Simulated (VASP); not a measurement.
A run of VASP 6.6.1 is set up as follows.

Contents of INCAR:

```
SYSTEM = MoS2
PREC     = Accurate       ! precision mode
ENCUT    = 520            ! plane-wave cutoff, eV
EDIFF    = 1E-6           ! SCF threshold, eV
ISMEAR   = 0              ! smearing method
SIGMA    = 0.15           ! smearing width, eV
LREAL    = .FALSE.        ! projectors in reciprocal space
LASPH    = .TRUE.         ! aspherical terms in the spheres
NELM     = 80             ! most SCF steps
ALGO     = Normal         ! electronic algorithm
ISIF     = 2              ! what is computed and relaxed
LWAVE    = .FALSE.        ! write WAVECAR
LCHARG   = .FALSE.        ! write CHGCAR
GGA      = PE             ! functional
IVDW     = 12             ! dispersion correction
NBANDS   = 49             ! bands
```

Contents of KPOINTS:

```
regular mesh
0
G
  14 14 3
  0 0 0
```

POSCAR

```
MoS2
1.0
   -3.1342106946      0.0000000000      0.0000000000
   -1.5671053473     -2.7143060823      0.0000000000
   -1.7629935157     -1.0178647809     17.6135570258
Mo S
3 6
Direct
    0.6032732272      0.6032732272      0.1690491719
    0.6830581574     -0.3169418426      0.8451782468
    0.1431656923      0.1431656923      0.5071137094
    0.3156064806      0.3156064806      0.9361604962
   -0.2242859845      0.7757140155      0.5980959587
    0.2358215504      0.2358215504      0.2600314213
    0.5106173691      0.5106173691      0.4161314601
    0.9707249040     -0.0292750960      0.0780669226
    0.0505098343      0.0505098343      0.7541959975
```

Potentials or basis: VASP PAW PBE potentials, release 64 (Mo_sv, S).

Launch:

```bash
$ cat potpaw_PBE.64/Mo_sv/POTCAR potpaw_PBE.64/S/POTCAR > POTCAR
$ mpirun -np 1 vasp_std > vasp.out
```

Problem. Predict the largest force.

Solution. 0.371 eV/Å.

Problem. Predict the pressure.

Solution. 0.5 GPa.

Stress tensor (GPa, compression positive):
```
 0.85  0.18  0.36
 0.18  0.65  0.21
 0.36  0.21 -0.12
```

Caveat: the cell differs from its parent crystal (the part above a cut slid along it).

The PBE+D3(BJ) single point behind this (9 atoms in its input) took 12 min of wall time on one MPI rank of Intel Xeon 6975P-C (Granite Rapids). The host was shared with other jobs, which can slow a run.
